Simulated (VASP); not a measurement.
Here is a VASP 6.6.1 calculation.

The input INCAR:

```
SYSTEM = BaTiO3
  PREC = Accurate
  ENCUT = 1340
  EDIFF = 1E-6
  ISMEAR = 0
  SIGMA = 0.05
  LREAL = .False.
  LASPH = .True.
  NELM = 120
  ALGO = Normal
  ISIF = 2
  LWAVE = .False.
  LCHARG = .True.
  GGA = PE
  LELF = .True.
  LVHAR = .True.
  NBANDS = 28
  GGA_COMPAT = .False.
```

KPOINTS

```
regular mesh
0
Gamma
  6 6 6
  0 0 0
```

File POSCAR:

```
BaTiO3
1.0
    2.9060167514      1.6529946342      2.3563003940
   -2.9060167514      1.6529946342      2.3563003940
    0.0000000000     -3.3059892684      2.3563003940
Ba Ti O
1 1 3
Direct
    0.0049545205      0.0049545205      0.0049545205
    0.5191875227      0.5191875227      0.5191875227
    0.4883938465      0.4883938465      0.9777702638
    0.4883938465      0.9777702638      0.4883938465
    0.9777702638      0.4883938465      0.4883938465
```

Potentials or basis: VASP PAW PBE potentials, release 64 (Ba_sv, Ti_sv, O_h).

Command:

```bash
$ cat potpaw_PBE.64/Ba_sv/POTCAR potpaw_PBE.64/Ti_sv/POTCAR potpaw_PBE.64/O_h/POTCAR > POTCAR
$ mpirun -np 1 vasp_std > vasp.out
```

Question: What does it give for the band gap on the k mesh?

Answer: 2.51 eV (least direct gap 3.05 eV).

Question: Predict the largest force.

Answer: 0.160 eV/Å.

Forces on the atoms (eV/Å):
```
Ba   0.000  0.000 -0.034
Ti   0.000  0.074  0.105
O    0.000  0.035  0.009
O    0.145 -0.055 -0.040
O   -0.145 -0.055 -0.040
```

Caveat: the cell differs from its parent crystal (strain +0.0150 x Voigt [1, 0, 0, 0, 0, 0]); spin-orbit coupling is left out, which moves the levels of the heavy elements. A k mesh can miss the band edges.

The PBE single point behind this (5 atoms in its input) took 5.6 min (wall time) on one MPI rank of AMD EPYC 9R45 (Zen 5). The host was shared, so the time is rough.
